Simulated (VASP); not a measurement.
# GaN (F-43m) in VASP: further runs

Runs on GaN. Level: LDA. Tasks: elastic constants.

Program: VASP 6.6.1. These are calculated values, not measurements. Logs are shortened: lines on timing, memory, paths and dates and some standing lists are left out, and cuts for length are marked.

## Step 1: The cell of the first run

The structure is cubic, space group F-43m (No. 216). Conventional cell: a = 4.441 Å, b = 4.441 Å, c = 4.441 Å, α = 90.00°, β = 90.00°, γ = 90.00°. Within 2.6 Å of Ga (site symmetry -43m) lie 4 N at 1.92 Å. Within 2.6 Å of N (site symmetry -43m) lie 4 Ga at 1.92 Å.

## Step 2: Elastic constants, LDA

INCAR reads:

```
SYSTEM = GaN
  ALGO = Normal
  EDIFF = 1E-8
  ENCUT = 600
  IBRION = 6
  ISIF = 3
  ISMEAR = 0
  LASPH = .True.
  LCHARG = .False.
  LREAL = .False.
  LWAVE = .False.
  NBANDS = 16
  NELM = 100
  NFREE = 2
  NSW = 1
  POTIM = 0.015
  PREC = Accurate
  SIGMA = 0.01
```

KPOINTS reads:

```
k-points
0
Gamma
  10 10 10
  0 0 0
```

POSCAR reads:

```
GaN
1.0
    0.0000000000      2.2206568717      2.2206568717
    2.2206568717      0.0000000000      2.2206568717
    2.2206568717      2.2206568717      0.0000000000
Ga N
1 1
Direct
    0.0000000000      0.0000000000      0.0000000000
    0.2500000000      0.2500000000      0.2500000000
```

Potentials or basis: VASP PAW LDA potentials, release 64 (Ga_d, N).

On the command line:

```console
$ cat potpaw_LDA.64/Ga_d/POTCAR potpaw_LDA.64/N/POTCAR > POTCAR
$ mpirun -np 1 vasp_std > vasp.out
```

OUTCAR:

```text
SYSTEM = GaN
   EDIFF = 1E-8
   ENCUT = 600
   IBRION = 6
   ISIF = 3
   ISMEAR = 0
   LASPH = .True.
   LREAL = .False.
   NELM = 100
   NFREE = 2
   NSW = 1
   POTIM = 0.015
   PREC = Accurate

 ion  position               nearest neighbor table
   1  0.000  0.000  0.000-   2 1.92   2 1.92   2 1.92   2 1.92
   2  0.250  0.250  0.250-   1 1.92   1 1.92   1 1.92   1 1.92

  LATTYP: Found a face centered cubic cell.
 ALAT       =     4.4413137434

  Lattice vectors:

 A1 = (   0.0000000000,   2.2206568717,   2.2206568717)
 A2 = (   2.2206568717,   0.0000000000,   2.2206568717)
 A3 = (   2.2206568717,   2.2206568717,   0.0000000000)

Analysis of symmetry for initial positions (statically):
=====================================================================
 Subroutine PRICEL returns:
 Original cell was already a primitive cell.

 Routine SETGRP: Setting up the symmetry group for a
 face centered cubic supercell.

 Subroutine GETGRP returns: Found 24 space group operations
 (whereof 24 operations were pure point group operations)
 out of a pool of 48 trial point group operations.

The static configuration has the point symmetry T_d .

Analysis of symmetry for dynamics (positions and initial velocities):
=====================================================================
 Subroutine PRICEL returns:
 Original cell was already a primitive cell.

 Routine SETGRP: Setting up the symmetry group for a
 face centered cubic supercell.

 Subroutine GETGRP returns: Found 24 space group operations
 (whereof 24 operations were pure point group operations)
 out of a pool of 48 trial point group operations.

The dynamic configuration has the point symmetry T_d .

 Subroutine INISYM returns: Found 24 space group operations
 (whereof 24 operations are pure point group operations),
 and found     1 'primitive' translations

----------------------------------------------------------------------------------------

                                     Primitive cell

  volume of cell :      21.9015

  direct lattice vectors                    reciprocal lattice vectors
     0.000000000  2.220656872  2.220656872    -0.225158603  0.225158603  0.225158603
     2.220656872  0.000000000  2.220656872     0.225158603 -0.225158603  0.225158603
     2.220656872  2.220656872  0.000000000     0.225158603  0.225158603 -0.225158603

  length of vectors
     3.140483065  3.140483065  3.140483065     0.389986141  0.389986141  0.389986141

  position of ions in fractional coordinates (direct lattice)
     0.000000000  0.000000000  0.000000000
     0.250000000  0.250000000  0.250000000

  ion indices of the primitive-cell ions
   primitive index   ion index
                 1           1
                 2           2

----------------------------------------------------------------------------------------

 KPOINTS: k-points

Automatic generation of k-mesh.
 Grid dimensions read from file:
 generate k-points for:   10   10   10

 Generating k-lattice:

  Cartesian coordinates                     Fractional coordinates (reciprocal lattice)
    -0.022515860  0.022515860  0.022515860     0.100000000  0.000000000  0.000000000
     0.022515860 -0.022515860  0.022515860     0.000000000  0.100000000  0.000000000
     0.022515860  0.022515860 -0.022515860     0.000000000  0.000000000  0.100000000

  Length of vectors
     0.038998614  0.038998614  0.038998614

  Shift w.r.t. Gamma in fractional coordinates (k-lattice)
     0.000000000  0.000000000  0.000000000

 Subroutine IBZKPT returns following result:
 ===========================================

 Found     47 irreducible k-points:

 Following reciprocal coordinates:
            Coordinates               Weight
  0.000000  0.000000  0.000000      1.000000
[... 49 lines left out ...]
   ISYM   =      2    0-nonsym 1-usesym 2-fastsym
   POTIM  = 0.0150    time-step for ionic-motion
   TEBEG  =    0.0;   TEEND  =   0.0 temperature during run
   PSTRESS=    0.0 pullay stress
   NELECT =      18.0000    total number of electrons
   NUPDOWN=      -1.0000    fix difference up-down
   EMIN   =  10.00;   EMAX   =-10.00  energy-range for DOS
   EFERMI =   0.00;   METHOD = LEGACY
   ISMEAR =     0;   SIGMA  =   0.01  broadening in eV -4-tet -1-fermi 0-gaus
   EFERMI_NEDOS =   21; number of points for ismear=-14 and -15
   IALGO  =     38    algorithm
   IMIX   =      4    mixing-type and parameters
     AMIX     =   0.40;   BMIX     =  1.00
     AMIX_MAG =   1.60;   BMIX_MAG =  1.00
  volume/ion in A,a.u.               =      10.95        73.90
  Fermi-wavevector in a.u.,A,eV,Ry     =   1.533466  2.897831 31.994353  2.351519
  Thomas-Fermi vector in A             =   2.640529
   LORBIT       =      0    0 simple, 1 ext, 2 COOP (PROOUT), +10 PAW based schemes
   GGA     = CA    functional components
   LHFCALC =     F    Hartree Fock is set to
   AEXX    =    0.0000 exact exchange contribution
   IVDW    =     0    specifies the selected vdW correction
   LEPSILON=     F    determine dielectric tensor
   LRPA    =     F    only Hartree local field effects (RPA)
 finite differences with symmetry
 non-spin polarized calculation
 Gauss-broadening in eV      SIGMA  =   0.01
  energy-cutoff  :      600.00
  volume of cell :       21.90
 maximum number of plane-waves:       748
 NGX is ok and might be reduce to    28
   NGX = 13   NGY = 13   NGZ = 13

--------------------------------------- Ionic step        1  -------------------------------------------

 number of electron      18.0000000 magnetization

 Free energy of the ion-electron system (eV)
  ---------------------------------------------------
  ext. energy  EPLUGINS =         0.00000000
  ---------------------------------------------------
  free energy    TOTEN  =       -13.94125384 eV

  energy without entropy =      -13.94125384  energy(sigma->0) =      -13.94125384

------------------------ aborting loop because EDIFF is reached ----------------------------------------

  FORCE on cell =-STRESS in cart. coord.  units (eV):
  Direction    XX          YY          ZZ          XY          YZ          ZX
  --------------------------------------------------------------------------------------
  -------------------------------------------------------------------------------------
  Total        0.4105652      0.4105652      0.4105652      0.0000000      0.0000000     -0.0000000
  in kB       30.0343608     30.0343608     30.0343608      0.0000000      0.0000000     -0.0000000
  external PRESSURE =      30.0343608 kB  Pullay stress =       0.0000000 kB
[... 89 lines left out ...]
  FREE ENERGIE OF THE ION-ELECTRON SYSTEM (eV)
  ---------------------------------------------------
  free  energy   TOTEN  =       -13.9304563978 eV

  energy  without entropy=      -13.9304563978  energy(sigma->0) =      -13.93045640

[... ionic steps 4 to 14 ...]

--------------------------------------- Ionic step       15  -------------------------------------------

 number of electron      18.0000000 magnetization

------------------------ aborting loop because EDIFF is reached ----------------------------------------
[... 67 lines left out ...]
--------------------------------------- Ionic step       17  -------------------------------------------

 number of electron      18.0000000 magnetization

 Free energy of the ion-electron system (eV)
  ---------------------------------------------------
  ext. energy  EPLUGINS =         0.00000000
  ---------------------------------------------------
  free energy    TOTEN  =       -13.93971190 eV

  energy without entropy =      -13.93971190  energy(sigma->0) =      -13.93971190

 E-fermi :   5.7168     XC(G=0): -12.3551

 val. band max:        5.5571367512   @ k =   0.0000   0.0000   0.0000
 cond. band min:       7.5622589034   @ k =   0.0000   0.0000   0.0000
 fundamental gap:      2.0051221522
 Fermi energy:         5.7167692715

 k-point     1 :       0.0000    0.0000    0.0000
  band No.  band energies     occupation
      1     -10.6664      2.00000
      2      -8.0812      2.00000
      3      -8.0745      2.00000
      4      -8.0689      2.00000
      5      -7.7102      2.00000
      6      -7.7101      2.00000
[... 433 lines left out ...]
      3      -7.8197      2.00000
      4      -7.8175      2.00000
      5      -7.6411      2.00000
      6      -6.7330      2.00000
[... 8 lines left out ...]
     15      28.3079      0.00000
     16      28.4358      0.00000

 [... further k-points ...]

------------------------ aborting loop because EDIFF is reached ----------------------------------------

  FORCE on cell =-STRESS in cart. coord.  units (eV):
  Direction    XX          YY          ZZ          XY          YZ          ZX
  --------------------------------------------------------------------------------------
  -------------------------------------------------------------------------------------
  Total        0.4105559      0.4155671      0.4155671      0.0000000      0.1503250      0.0000000
  in kB       30.0336805     30.4002656     30.4002656      0.0000000     10.9968277      0.0000000
  external PRESSURE =      30.2780706 kB  Pullay stress =       0.0000000 kB
[... 17 lines left out ...]
  FREE ENERGIE OF THE ION-ELECTRON SYSTEM (eV)
  ---------------------------------------------------
  free  energy   TOTEN  =       -13.9397119015 eV

  energy  without entropy=      -13.9397119015  energy(sigma->0) =      -13.93971190

 INTERNAL STRAIN TENSORS FROM STRAINED CELLS
 ============================================

 INTERNAL STRAIN TENSOR FOR ION    1 for displacements in x,y,z  (eV/Angst):
          X           Y           Z          XY          YZ          ZX
  --------------------------------------------------------------------------------
  x     0.00000    -0.00000    -0.00000     0.00000    10.00755     0.00000
  y     0.00000    -0.00000    -0.00000     0.00000     0.00000    10.00743
  z     0.00000    -0.00000    -0.00000    10.00790     0.00000     0.00000

 INTERNAL STRAIN TENSORS FROM DISPLACED ATOMS
 ============================================

 INTERNAL STRAIN TENSOR FOR ION    1 for displacements in x,y,z  (eV/Angst):
          X           Y           Z          XY          YZ          ZX
  --------------------------------------------------------------------------------
  x     0.00000     0.00000     0.00000     0.00000    10.00012     0.00000
  y     0.00000     0.00000     0.00000     0.00000     0.00000    10.00012
  z     0.00000     0.00000     0.00000    10.00012     0.00000     0.00000

 INTERNAL STRAIN TENSOR FOR ION    2 for displacements in x,y,z  (eV/Angst):
          X           Y           Z          XY          YZ          ZX
  --------------------------------------------------------------------------------
  x     0.00000    -0.00000    -0.00000     0.00000   -10.01305     0.00000
  y    -0.00000    -0.00000    -0.00000     0.00000     0.00000   -10.01305
  z    -0.00000    -0.00000     0.00000   -10.01305     0.00000     0.00000

 Eigenvectors and eigenvalues of the dynamical matrix
 ----------------------------------------------------

   1 f  =   16.948222 THz   106.488822 2PiTHz  565.331845 cm-1    70.092184 meV
             X         Y         Z           dx          dy          dz
      0.000000  0.000000  0.000000     0.000000    0.408907    0.000000
      1.110328  1.110328  1.110328     0.000000   -0.912576    0.000000
[... 21 lines left out ...]
   6 f/i=    0.000530 THz     0.003332 2PiTHz    0.017691 cm-1     0.002193 meV
             X         Y         Z           dx          dy          dz
      0.000000  0.000000  0.000000     0.000000    0.000000    0.912576
      1.110328  1.110328  1.110328     0.000000    0.000000    0.408907

--------------------------------------------------------------------------------------------------------

 ELASTIC MODULI CONTR FROM IONIC RELAXATION (kBar)
 Direction    XX          YY          ZZ          XY          YZ          ZX
 --------------------------------------------------------------------------------
 XX          -0.0000     -0.0000     -0.0000     -0.0000      0.0000     -0.0000
 YY          -0.0000     -0.0000     -0.0000     -0.0000     -0.0000     -0.0000
 ZZ          -0.0000     -0.0000     -0.0000      0.0000     -0.0000     -0.0000
 XY          -0.0000     -0.0000      0.0000   -534.5649      0.0000      0.0000
 YZ           0.0000     -0.0000     -0.0000      0.0000   -534.5649      0.0000
 ZX          -0.0000     -0.0000     -0.0000      0.0000      0.0000   -534.5649
 --------------------------------------------------------------------------------

 TOTAL ELASTIC MODULI (kBar)
 Direction    XX          YY          ZZ          XY          YZ          ZX
 --------------------------------------------------------------------------------
 XX        2947.9669   1680.2572   1680.2572     -0.0000     -0.0000     -0.0000
 YY        1680.2572   2947.9669   1680.2572     -0.0000      0.0000     -0.0000
 ZZ        1680.2572   1680.2572   2947.9669     -0.0000      0.0000     -0.0000
 XY          -0.0000     -0.0000     -0.0000   1623.9219      0.0000      0.0000
 YZ          -0.0000      0.0000      0.0000      0.0000   1623.9219      0.0000
 ZX          -0.0000     -0.0000     -0.0000      0.0000      0.0000   1623.9219
 --------------------------------------------------------------------------------
```

Wall time 9.6 min (1 thread of Intel Xeon Platinum 8488C (Sapphire Rapids), shared host); peak memory 0.33 GiB.

Results:

- Elastic constants C11, C12, C44: 298, 171, 162 GPa
- Voigt bulk modulus: 213 GPa
- Highest phonon frequency at Γ, LO-TO splitting left out: 565 cm⁻¹

Phonon frequencies in cm⁻¹ (negative: imaginary):
| q point | frequencies |
| --- | --- |
| (0.000, 0.000, 0.000) | 0 0 0 565 565 565 |

Elastic tensor in Voigt notation (GPa, in the Cartesian axes of the cell as first typed):
```
298 171 171   0   0   0
171 298 171   0   0   0
171 171 298   0   0   0
  0   0   0 162   0   0
  0   0   0   0 162   0
  0   0   0   0   0 162
```

Clamped-ion elastic tensor (GPa):
```
298 171 171   0   0   0
171 298 171   0   0   0
171 171 298   0   0   0
  0   0   0 216   0   0
  0   0   0   0 216   0
  0   0   0   0   0 216
```

On the elastic constants: the cell is under a pressure of 3.0 GPa, the mean of the first three numbers on the first "in kB" line of OUTCAR. By convention, VASP's IBRION = 6 tables give the curvature of the energy in logarithmic strain, while the moduli and stability follow from the slopes of stress against strain. In a stressed cell the two differ by the pressure in the nine constants of the upper-left block (C11, C12, …, C33). So 3.0 GPa was added to those nine, and the others, such as C44, are unchanged. That makes C11 298 GPa in place of 295, and the Voigt bulk modulus 213 GPa in place of 210. The table in the OUTCAR excerpt is as VASP printed it.

Caveat: the cell is under stress, which shifts elastic constants.

## Step 3: Elastic constants, LDA

This run uses another cell than the first one, of 11.00 Å³/atom.

INCAR reads:

```
SYSTEM = GaN
ALGO = Normal
EDIFF = 1E-8
ENCUT = 600
IBRION = 6
ISIF = 3
ISMEAR = 0
LASPH = .True.
LCHARG = .True.
LREAL = .False.
LWAVE = .False.
NBANDS = 16
NELM = 100
NFREE = 2
NSW = 1
POTIM = 0.015
PREC = Accurate
SIGMA = 0.01
```

KPOINTS is that of step 2.

POSCAR reads:

```
GaN
1.0
    0.0000000000      2.2241469589      2.2241469589
    2.2241469589      0.0000000000      2.2241469589
    2.2241469589      2.2241469589      0.0000000000
Ga N
1 1
Direct
    0.0000000000      0.0000000000      0.0000000000
    0.2500000000      0.2500000000      0.2500000000
```

Potentials or basis: VASP PAW LDA potentials, release 64 (Ga_d, N).

On the command line:

```console
$ cat potpaw_LDA.64/Ga_d/POTCAR potpaw_LDA.64/N/POTCAR > POTCAR
$ mpirun -np 1 vasp_std > vasp.out
```

Run time: 9.9 min. Hardware: 1 thread of Intel Xeon Platinum 8488C (Sapphire Rapids), shared host; peak memory 0.33 GiB.

It converged, with:

| Property | Result |
| --- | --- |
| Elastic constants C11, C12, C44 | 294, 166, 162 GPa |
| Voigt bulk modulus | 209 GPa |
| Highest phonon frequency at Γ, LO-TO splitting left out | 561 cm⁻¹ |

Phonon frequencies in cm⁻¹ (negative: imaginary):
| q point | frequencies |
| --- | --- |
| (0.000, 0.000, 0.000) | 0 0 0 561 561 561 |

Elastic tensor in Voigt notation (GPa, in the Cartesian axes of the cell as first typed):
```
294 166 166   0   0   0
166 294 166   0   0   0
166 166 294   0   0   0
  0   0   0 162   0   0
  0   0   0   0 162   0
  0   0   0   0   0 162
```

Clamped-ion elastic tensor (GPa):
```
294 166 166   0   0   0
166 294 166   0   0   0
166 166 294   0   0   0
  0   0   0 213   0   0
  0   0   0   0 213   0
  0   0   0   0   0 213
```

On the elastic constants: here the cell is under a pressure of 2.0 GPa, so 2.0 GPa was added to the nine constants of the upper-left block (C11, C12, …, C33). That makes C11 294 GPa in place of 292, and the Voigt bulk modulus 209 GPa in place of 207.

Caveat: the cell is under stress, which shifts elastic constants.

(Continued in part 2 of 2.)
